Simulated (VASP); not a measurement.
# TaS2 in VASP: a series of runs

TaS2 is run at these levels: PBE+D3(BJ); tasks: single point.

Program: VASP 6.6.1. These are calculated values, not measurements. Logs are shortened: lines on timing, memory, paths and dates and some standing lists are left out, and cuts for length are marked.

### Step 1. The cell of the first run

The cell holds a slab with vacuum, 3 atoms: a = 3.339 Å, b = 3.339 Å, c = 20.098 Å, α = 90.00°, β = 90.00°, γ = 120.00°.

### Step 2. Single point, PBE+D3(BJ)

Input file INCAR:

```
PREC     = Accurate       # precision mode
ENCUT    = 400            # plane-wave cutoff, eV
EDIFF    = 1E-6           # SCF threshold, eV
ISMEAR   = 0              # smearing method
SIGMA    = 0.05           # smearing width, eV
LREAL    = F              # projectors in reciprocal space
LASPH    = T              # aspherical terms in the spheres
NELM     = 120            # most SCF steps
ALGO     = Normal         # electronic algorithm
ISIF     = 2              # what is computed and relaxed
LWAVE    = F              # write WAVECAR
LCHARG   = F              # write CHGCAR
LDIPOL   = T            
IDIPOL   = 3            
DIPOL    = 0.5 0.5 0.500
GGA      = PE             # functional
IVDW     = 12             # dispersion correction
NBANDS   = 18             # bands
GGA_COMPAT= F            
NELMDL   = -8
```

Input file KPOINTS:

```
regular mesh
0
Gamma
  12 12 1
```

Input file POSCAR:

```
TaS2
1.0
    3.3393619000      0.0000000000      0.0000000000
   -1.6696809500      2.8920797000      0.0000000000
    0.0000000000      0.0000000000     20.0975943880
S Ta
2 1
Direct
    0.2511793800      0.5023587600      0.4229361901
    0.2511793800      0.5023587600      0.5770638099
    0.9178245100      0.8356490200      0.5000000000
```

Potentials or basis: VASP PAW PBE potentials, release 64 (S, Ta_pv).

Started as:

```
> cat potpaw_PBE.64/S/POTCAR potpaw_PBE.64/Ta_pv/POTCAR > POTCAR
> mpirun -np 1 vasp_std > vasp.out
```

OUTCAR:

```text
PREC = Accurate
   ENCUT = 400
   EDIFF = 1E-6
   ISMEAR = 0
   LREAL = F
   LASPH = T
   NELM = 120
   ISIF = 2
   GGA = PE
   IVDW = 12
   NELMDL = -8
 IVDW          = 12

 ion  position               nearest neighbor table
   1  0.251  0.502  0.423-   3 2.47   3 2.47   3 2.47
   2  0.251  0.502  0.577-   3 2.47   3 2.47   3 2.47
   3  0.918  0.836  0.500-   1 2.47   2 2.47   1 2.47   2 2.47   1 2.47   2 2.47

  LATTYP: Found a base centered orthorhombic cell.
 ALAT       =     3.3393619000
 B/A-ratio  =     1.7321151685
 C/A-ratio  =     6.0183936302

  Lattice vectors:

 A1 = (   1.6696809500,  -2.8920797000,   0.0000000000)
 A2 = (   1.6696809500,   2.8920797000,   0.0000000000)
 A3 = (   0.0000000000,   0.0000000000,  20.0975943880)

Analysis of symmetry for initial positions (statically):
=====================================================================
 Subroutine PRICEL returns:
 Original cell was already a primitive cell.

 Routine SETGRP: Setting up the symmetry group for a
 base centered orthorhombic supercell.

 Subroutine GETGRP returns: Found  4 space group operations
 (whereof  4 operations were pure point group operations)
 out of a pool of  8 trial point group operations.

The static configuration has the point symmetry C_2v.

Analysis of symmetry for dynamics (positions and initial velocities):
=====================================================================
 Subroutine PRICEL returns:
 Original cell was already a primitive cell.

 Routine SETGRP: Setting up the symmetry group for a
 base centered orthorhombic supercell.

 Subroutine GETGRP returns: Found  4 space group operations
 (whereof  4 operations were pure point group operations)
 out of a pool of  8 trial point group operations.

The dynamic configuration has the point symmetry C_2v.

 Subroutine INISYM returns: Found  4 space group operations
 (whereof  4 operations are pure point group operations),
 and found     1 'primitive' translations

----------------------------------------------------------------------------------------

                                     Primitive cell

  volume of cell :     194.0966

  direct lattice vectors                    reciprocal lattice vectors
     3.339361900  0.000000000  0.000000000     0.299458409  0.172885969  0.000000000
    -1.669680950  2.892079700  0.000000000     0.000000000  0.345771937  0.000000000
[... 84 lines left out ...]
   LASPH  =      T    aspherical Exc in radial PAW
   ENCUT  =  400.0 eV  29.40 Ry    5.42 a.u.   5.45  5.45 32.77*2*pi/ulx,y,z
   NELM   =    120;   NELMIN=  2; NELMDL= -8     # of ELM steps
   EDIFF  = 0.1E-05   stopping-criterion for ELM
   LREAL  =      F    real-space projection
[... 7 lines left out ...]
   TEBEG  =    0.0;   TEEND  =   0.0 temperature during run
   PSTRESS=    0.0 pullay stress
   NELECT =      23.0000    total number of electrons
   NUPDOWN=      -1.0000    fix difference up-down
   EMIN   =  10.00;   EMAX   =-10.00  energy-range for DOS
   EFERMI =   0.00;   METHOD = LEGACY
   ISMEAR =     0;   SIGMA  =   0.05  broadening in eV -4-tet -1-fermi 0-gaus
   EFERMI_NEDOS =   21; number of points for ismear=-14 and -15
   IALGO  =     38    algorithm
   IMIX   =      4    mixing-type and parameters
     AMIX     =   0.40;   BMIX     =  1.00
     AMIX_MAG =   1.60;   BMIX_MAG =  1.00
  volume/ion in A,a.u.               =      64.70       436.61
  Fermi-wavevector in a.u.,A,eV,Ry     =   0.804103  1.519534  8.797270  0.646581
  Thomas-Fermi vector in A             =   1.912096
   LORBIT       =      0    0 simple, 1 ext, 2 COOP (PROOUT), +10 PAW based schemes
   GGA     = PE    functional components
   LHFCALC =     F    Hartree Fock is set to
   AEXX    =    0.0000 exact exchange contribution
   IVDW    =    12    specifies the selected vdW correction
   LEPSILON=     F    determine dielectric tensor
   LRPA    =     F    only Hartree local field effects (RPA)
 non-spin polarized calculation
 Gauss-broadening in eV      SIGMA  =   0.05
  energy-cutoff  :      400.00
  volume of cell :      194.10
 maximum number of plane-waves:      3617
 NGX is ok and might be reduce to    24
   NGX = 11   NGY = 11   NGZ = 65

 number of electron      22.9999999 magnetization

 dipolmoment           0.000000      0.000000     -0.000000 electrons x Angstroem

 Free energy of the ion-electron system (eV)
  ---------------------------------------------------
  ext. energy  EPLUGINS =         0.00000000
  ---------------------------------------------------
  free energy    TOTEN  =       -23.21343092 eV

  energy without entropy =      -23.21049344  energy(sigma->0) =      -23.21196218

 E-fermi :  -2.7391     XC(G=0):  -3.6316

 val. band max:       -2.7872942183   @ k =   0.1667   0.1667   0.0000
 cond. band min:      -2.7119873520   @ k =   0.5000   0.1667   0.0000
 fundamental gap:      0.0753068663
 Fermi energy:        -2.7391300611

 k-point     1 :       0.0000    0.0000    0.0000
  band No.  band energies     occupation
      1     -37.2926      2.00000
      2     -37.1860      2.00000
      3     -37.1859      2.00000
      4     -16.7890      2.00000
      5     -15.1862      2.00000
      6      -8.3171      2.00000
[... 481 lines left out ...]
      5     -14.6621      2.00000
      6      -8.1108      2.00000
[... 10 lines left out ...]
     17       3.3332      0.00000
     18       5.9243      0.00000

 [... further k-points ...]

------------------------ aborting loop because EDIFF is reached ----------------------------------------

 vacuum level on the upper side and lower side of the slab       (xc-potential included)        -0.127        -0.127

 Edisp (eV)   -0.85424

 E8    (eV) :    -0.3891

  FORCE on cell =-STRESS in cart. coord.  units (eV):
  Direction    XX          YY          ZZ          XY          YZ          ZX
  --------------------------------------------------------------------------------------
  -------------------------------------------------------------------------------------
  Total      -0.63062    -0.63400     0.53774     0.00000     0.00000     0.00000
  in kB      -5.20551    -5.23338     4.43883     0.00000     0.00000     0.00000
  external pressure =       -2.00 kB  Pullay stress =        0.00 kB

 VOLUME and BASIS-vectors are now :
 -----------------------------------------------------------------------------
  energy-cutoff  :      400.00
  volume of cell :      194.10
      direct lattice vectors                 reciprocal lattice vectors
     3.339361900  0.000000000  0.000000000     0.299458409  0.172885969  0.000000000
    -1.669680950  2.892079700  0.000000000     0.000000000  0.345771937  0.000000000
     0.000000000  0.000000000 20.097594388     0.000000000  0.000000000  0.049757199

 POSITION                                       TOTAL-FORCE (eV/Angst)
 -----------------------------------------------------------------------------------
      0.00000      1.45286      8.50000        -0.000000     -0.000983     -0.183150
      0.00000      1.45286     11.59759        -0.000000     -0.000983      0.183150
      1.66968      2.41676     10.04880         0.000000      0.001966      0.000000
 -----------------------------------------------------------------------------------
    total drift:                               -0.000000      0.000143     -0.000000

  FREE ENERGIE OF THE ION-ELECTRON SYSTEM (eV)
  ---------------------------------------------------
  free  energy   TOTEN  =       -24.0676749072 eV

  energy  without entropy=      -24.0647374354  energy(sigma->0) =      -24.06620617

 vacuum level on the upper side and lower side of the slab         3.092         3.092
```

OSZICAR:

```text
N       E                     dE             d eps       ncg     rms          rms(c)
DAV:   1     0.115123917590E+03    0.11512E+03   -0.95381E+03  1900   0.787E+02
DAV:   2    -0.136814834055E+02   -0.12881E+03   -0.12694E+03  1996   0.192E+02
DAV:   3    -0.246405743008E+02   -0.10959E+02   -0.10871E+02  2232   0.550E+01
[... 17 lines left out ...]
DAV:  21    -0.232134121548E+02   -0.53400E-05   -0.96879E-07  1696   0.343E-03    0.142E-03
DAV:  22    -0.232134228375E+02   -0.10683E-04   -0.42978E-07  1436   0.209E-03    0.465E-04
DAV:  23    -0.232134279578E+02   -0.51202E-05   -0.16272E-07  1680   0.132E-03    0.704E-04
DAV:  24    -0.232134301928E+02   -0.22350E-05   -0.50819E-08  1458   0.819E-04    0.378E-04
DAV:  25    -0.232134309158E+02   -0.72297E-06   -0.16589E-08  1262   0.396E-04
   1 F= -.24067675E+02 E0= -.24066206E+02  d E =-.293747E-02
```

It took 3.5 min on 1 thread of Intel Xeon 8481C, shared host; peak memory 0.32 GiB.

Results:

* Free energy: -24.0677 eV
* Largest force: 0.183 eV/Å
* Band gap on the k mesh: zero (an odd number of electrons rules out a gap without spin polarisation)
* Dispersion energy per atom: -0.285 eV

Forces in eV/Å, atoms in the order of the input:
```
S    0.000 -0.001 -0.183
S    0.000 -0.001  0.183
Ta   0.000  0.002  0.000
```

Caveat: spin-orbit coupling is left out, which moves the levels of the heavy elements; an odd number of electrons without spin polarisation forces a metal; a magnetic or distorted state may lie lower.

### Step 3. Single point, PBE+D3(BJ)

This run uses another cell than the first one.

Input file INCAR:

```
SYSTEM = TaS2
PREC = Accurate ; ENCUT = 400
EDIFF = 1E-6 ; ISMEAR = 0
SIGMA = 0.05 ; LREAL = .False.
LASPH = .True. ; NELM = 120
ALGO = Normal ; ISIF = 2
LWAVE = .False. ; LCHARG = .False.
LDIPOL = .True. ; IDIPOL = 3
DIPOL = 0.5 0.5 0.500 ; GGA = PE
IVDW = 12 ; NBANDS = 18
GGA_COMPAT = .False. ; NELMDL = -8
```

Input file KPOINTS:

```
Automatic mesh
0
Gamma
  9 9 1
  0 0 0
```

Input file POSCAR:

```
TaS2
1.0
    3.3123425838      0.0000000000      0.0000000000
   -1.6561712919      2.8686198325      0.0000000000
    0.0000000000      0.0000000000     20.1349109574
S Ta
2 1
Direct
    0.2511745429      0.5023490858      0.4221523511
    0.2511745368      0.5023490737      0.5778476489
    0.9178341902      0.8356683805      0.5000000003
```

Potentials or basis: VASP PAW PBE potentials, release 64 (S, Ta_pv).

Started as:

```
> cat potpaw_PBE.64/S/POTCAR potpaw_PBE.64/Ta_pv/POTCAR > POTCAR
> mpirun -np 1 vasp_std > vasp.out
```

Wall time 86 s (1 thread of Intel Xeon 8481C, shared host); peak memory 0.29 GiB.

The run converged. Its results:

| Item | Value |
| --- | --- |
| Free energy | -24.0774 eV |
| Largest force | 0.016 eV/Å |
| Band gap on the k mesh | zero (an odd number of electrons rules out a gap without spin polarisation) |
| Dispersion energy per atom | -0.289 eV |

Forces on the atoms (eV/Å):
```
S    0.000  0.000  0.016
S    0.000  0.000 -0.016
Ta   0.000  0.001  0.000
```

Levels at points of the mesh, in eV from the Fermi level:
```
           k point  band 8  band 9  band 10  band 11  band 12  band 13  band 14  band 15
(0.00, 0.00, 0.00)   -2.35   -1.56    -1.22    -1.22     1.01     3.35     3.35     3.42
```

Caveat: spin-orbit coupling is left out, which moves the levels of the heavy elements; an odd number of electrons without spin polarisation forces a metal; a magnetic or distorted state may lie lower.

The gap in the log of VASP goes by the Fermi energy; the results here count the filled bands.